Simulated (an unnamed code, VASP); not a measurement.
**SiO2: VASP beside the unnamed code**

```
Si O
1.0
    -1.63419    1.86955    2.81237
     1.63419   -1.86955    2.81237
     1.63419    1.86955   -2.81237
Si O
1 2
Direct
  0.00000 0.50000 0.50000
  0.50000 0.00000 0.50000
  0.00000 0.00000 0.00000
```

Alike in both runs: task relaxation of cell and atoms; functional PBE; k mesh 8 × 8 × 8; occupations gaussian, width 0.1 eV; no spin polarisation.

|  | VASP | unnamed code |
| --- | --- | --- |
| version | VASP 6.6.1 | unnamed code |
| potentials or method | VASP PAW PBE potentials, release 64 (Si, O_h), cutoff 910 eV | scalar-relativistic, plane waves, PAW |
| valence electrons in the cell | 16 | 16 |

The unnamed code gave:

```
relaxed volume (Å³/atom)                                     : 12.07
relaxed cell length with the largest relative difference (Å) : 4.010
```

Q: Which values does VASP return?

A: Relaxed volume (Å³/atom): 9.25; relaxed cell length with the largest relative difference (Å): 3.432.

One of these differences is far larger than is usual between the two programs; its cause wasn't traced.

Noted on VASP's run: the cutoff is short for stress, so the pressure is rough; the volume moved by over 15 %.

How long it took:

|  | VASP | unnamed code |
| --- | --- | --- |
| wall time | not given | 174 s |
| run on | 1 core | 1 thread |
| processor | Intel Xeon 6975P-C (Granite Rapids) | AMD EPYC (Zen 3) |
| launch command | `mpirun -np 1 vasp_std > vasp.out` | `dft run input.yaml --threads 1 --pin off --max-ram 2560MiB --backend cpu --events-out ev --progress --plain --runs-dir out` |

Each time is that of a single run on a shared host, so it is rough. The unnamed code's time covers its whole relaxation, of 30 steps. The unnamed code was a development build.
